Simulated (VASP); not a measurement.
# AlN: relaxation of the atoms with PBE

Crystal: AlN.

```xyz
32
Lattice="6.2595 0.0000 0.0000 -3.1298 5.4209 0.0000 0.0000 0.0000 10.0348" Properties=species:S:1:pos:R:3 pbc="T T T"
Al    1.5649    0.9035    2.5049
Al    0.0000    1.8070    5.0136
Al    1.5649    0.9035    7.5223
Al    0.0000    1.8070   10.0310
Al    0.0000    3.6139    2.5049
Al   -1.5649    4.5174    5.0136
Al    0.0000    3.6139    7.5223
Al   -1.5649    4.5174   10.0310
Al    4.6946    0.9035    2.5049
Al    3.1298    1.8070    5.0136
Al    4.6946    0.9035    7.5223
Al    3.1298    1.8070   10.0310
Al    3.1298    3.6139    2.5049
Al    1.5649    4.5174    5.0136
Al    3.1298    3.6139    7.5223
Al    1.5649    4.5174   10.0310
N     1.5649    0.9035    4.4192
N     0.0000    1.8070    1.9104
N     1.5649    0.9035    9.4366
N     0.0000    1.8070    6.9279
N     0.0000    3.6139    4.4192
N    -1.5649    4.5174    1.9104
N     0.0000    3.6139    9.4366
N    -1.5649    4.5174    6.9279
N     4.6946    0.9035    4.4192
N     3.1298    1.8070    1.9104
N     4.6946    0.9035    9.4366
N     3.1298    1.8070    6.9279
N     3.1298    3.6139    4.4192
N     1.5649    4.5174    1.9104
N     3.1298    3.6139    9.4366
N     1.5649    4.5174    6.9279
```

| Item | Value |
| --- | --- |
| Program | VASP 6.6.1 |
| Task | relaxation of the atoms |
| Functional | PBE |
| Potentials or basis | VASP PAW PBE potentials, release 64 (Al, N) |
| Cutoff | 520 eV |
| k mesh | 1 × 1 × 1, shifted |
| Occupations | fermi-dirac, width 0.01 eV |
| Spin | no spin polarisation |
| Dipole correction | no |
| Further INCAR settings | LREAL = Auto; ALGO = Normal; EDIFF = 1e-07; IBRION = 2; EDIFFG = -0.01; NSW = 80 |

```yaml
Energy_gained_by_relaxing: 0.2 meV/atom
Ionic_steps: 3
Pressure_after_relaxing: -0.6 GPa
Band_gap_on_the_k_mesh: 5.76 eV
```

Stress tensor (GPa, compression positive):
```
-2.17  0.00  0.00
 0.00 -2.17  0.00
 0.00  0.00  2.53
```

Step by step:
```csv
step,energy change (eV),largest force (eV/Å),pressure (GPa)
1,0.0000,0.1086,-0.64
2,-0.0071,0.0246,-0.60
3,-0.0075,0.0003,-0.61
```

Final structure:
```
Al N
1.0
     6.25951    0.00000    0.00000
    -3.12976    5.42090    0.00000
     0.00000    0.00000   10.03481
Al N
16 16
Cartesian
  1.5649 0.9035 2.5092
  0.0000 1.8070 5.0179
  1.5649 0.9035 7.5266
  0.0000 1.8070 0.0005
  0.0000 3.6139 2.5092
  -1.5649 4.5174 5.0179
  0.0000 3.6139 7.5266
  -1.5649 4.5174 0.0005
  4.6946 0.9035 2.5092
  3.1298 1.8070 5.0179
  4.6946 0.9035 7.5266
  3.1298 1.8070 0.0005
  3.1298 3.6139 2.5092
  1.5649 4.5174 5.0179
  3.1298 3.6139 7.5266
  1.5649 4.5174 0.0005
  1.5649 0.9035 4.4149
  0.0000 1.8070 1.9062
  1.5649 0.9035 9.4323
  0.0000 1.8070 6.9236
  0.0000 3.6139 4.4149
  -1.5649 4.5174 1.9062
  0.0000 3.6139 9.4323
  -1.5649 4.5174 6.9236
  4.6946 0.9035 4.4149
  3.1298 1.8070 1.9062
  4.6946 0.9035 9.4323
  3.1298 1.8070 6.9236
  3.1298 3.6139 4.4149
  1.5649 4.5174 1.9062
  3.1298 3.6139 9.4323
  1.5649 4.5174 6.9236
```

Levels at points of the mesh, in eV from the valence-band top:
| k point | band 60 | band 61 | band 62 | band 63 | band 64 | band 65 | band 66 | band 67 | band 68 | band 69 |
| --- | --- | --- | --- | --- | --- | --- | --- | --- | --- | --- |
| (0.25, 0.25, 0.25) | -0.44 | -0.37 | -0.37 | -0.24 | 0.00 | 5.76 | 6.34 | 6.50 | 6.50 | 6.71 |

Run time: 2.9 min on 1 thread of Intel(R) Xeon(R) Platinum 8259CL CPU @ 2.50GHz (Skylake/Cascade Lake), with other jobs on the host, peak memory 0.46 GiB.

Caveat: the k points lie up to 1.16 Å⁻¹ apart; a shifted mesh leaves out Γ, where band edges can lie. A k mesh can miss the band edges.
